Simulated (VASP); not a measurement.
## Co: single point with r2SCAN

Co:

```
Co
1.0
     2.42715    0.00000    0.00000
    -1.21357    2.10197    0.00000
     0.00000    0.00000    3.91265
Co
2
Direct
  0.33333 0.66667 0.25000
  0.66667 0.33333 0.75000
```

| Item | Value |
| --- | --- |
| Program | VASP 6.6.1 |
| Task | single point |
| Functional | r2SCAN |
| Potentials or basis | VASP PAW PBE potentials, release 64 (Co) |
| Cutoff | 520 eV |
| k mesh | 15 × 15 × 8 |
| Occupations | gaussian, width 0.3 eV |
| Spin | no spin polarisation |

| Quantity | Value |
| --- | --- |
| Pressure | 0.5 GPa |
| Band gap on the k mesh | zero (bands 9 and 10 overlap by 1.69 eV) |

Stress tensor (GPa, compression positive):
```
0.61 0.00 0.00
0.00 0.61 0.00
0.00 0.00 0.42
```

Levels at points of the mesh, in eV from the Fermi level:
```tsv
k point	band 5	band 6	band 7	band 8	band 9	band 10	band 11	band 12	band 13	band 14
(0.00, 0.00, 0.00)	-2.02	-1.63	-1.63	-1.23	-1.23	-0.15	0.12	0.12	7.95	23.57
(0.00, 0.00, 0.50)	-2.11	-2.11	-2.11	-2.11	-0.25	-0.25	-0.25	-0.25	16.92	16.92
```

It took 2.6 min on 1 thread of Intel(R) Xeon(R) Platinum 8259CL CPU @ 2.50GHz (Skylake/Cascade Lake), with other jobs on the host, peak memory 0.16 GiB.

Caveat: so wide a smearing shifts energies and pressures; the PAW data sets were made with another functional, which shifts forces and pressure a little; the run has no spin polarisation. Spin polarisation is off, so any magnetic state and its effect on volume and gap are missing.
